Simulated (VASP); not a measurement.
Write the native input for VASP 6.6.1 that does the following.

| Quantity | Value |
| --- | --- |
| Task | single point |
| Functional | PBE |
| Potentials or basis | VASP PAW PBE potentials, release 64 (Bi_d, Se) |
| Cutoff | 520 eV |
| k mesh | 6 × 6 × 6 |
| Occupations | gaussian, width 0.05 eV |
| Spin | non-collinear spin, zero start, spin-orbit coupling |
| Starting moments | [[0.0, 0.0, 0.0], [0.0, 0.0, 0.0], [0.0, 0.0, 0.0], [0.0, 0.0, 0.0], [0.0, 0.0, 0.0]] μB |
| Dipole correction | no |
| Further INCAR settings | ALGO = Normal; EDIFF = 1e-06; NBANDS = 63 |

The structure of Bi2Se3 lies in POSCAR:

```
Bi2Se3
1.0
    2.0526193060      1.1850803089      9.3328778122
   -2.0526193060      1.1850803089      9.3328778122
    0.0000000000     -2.3701606177      9.3328778122
Bi Se
2 3
Direct
    0.4010046516      0.4010046516      0.4010046516
    0.5989953484      0.5989953484      0.5989953484
    0.0000000000      0.0000000000      0.0000000000
    0.2104979480      0.2104979480      0.2104979480
    0.7895020520      0.7895020520      0.7895020520
```

One way to write it, as run:

INCAR

```
SYSTEM = Bi2Se3
PREC = Accurate
ENCUT = 520
EDIFF = 1E-6
ISMEAR = 0
SIGMA = 0.05
LREAL = .FALSE.
LASPH = .TRUE.
NELM = 150
ALGO = Normal
ISIF = 2
LWAVE = .FALSE.
LCHARG = .FALSE.
MAGMOM = 0 0 0 0 0 0 0 0 0 0 0 0 0 0 0
LORBIT = 11
LSORBIT = .TRUE.
GGA_COMPAT = .FALSE.
LORBMOM = .TRUE.
GGA = PE
NBANDS = 63
```

KPOINTS

```
regular mesh
0
G
  6 6 6
  0 0 0
```

Potentials or basis: VASP PAW PBE potentials, release 64 (Bi_d, Se).

Command:

```bash
$ cat potpaw_PBE.64/Bi_d/POTCAR potpaw_PBE.64/Se/POTCAR > POTCAR
$ mpirun -np 1 vasp_ncl > vasp.out
```

It gave:

| Quantity | Value |
| --- | --- |
| Pressure | 5.2 GPa |
| Largest force | 0.451 eV/Å |
| Net moment | 0.00 μB per cell |
| Valence electrons inside the program's atomic spheres | Bi 12.69; Se 3.83, 3.79 (each value once) |

Caveat: the cell stands under pressure.

Run time: 41 min on 1 thread of AMD EPYC 9R45 (Zen 5), with other jobs on the host, peak memory 2.1 GiB.
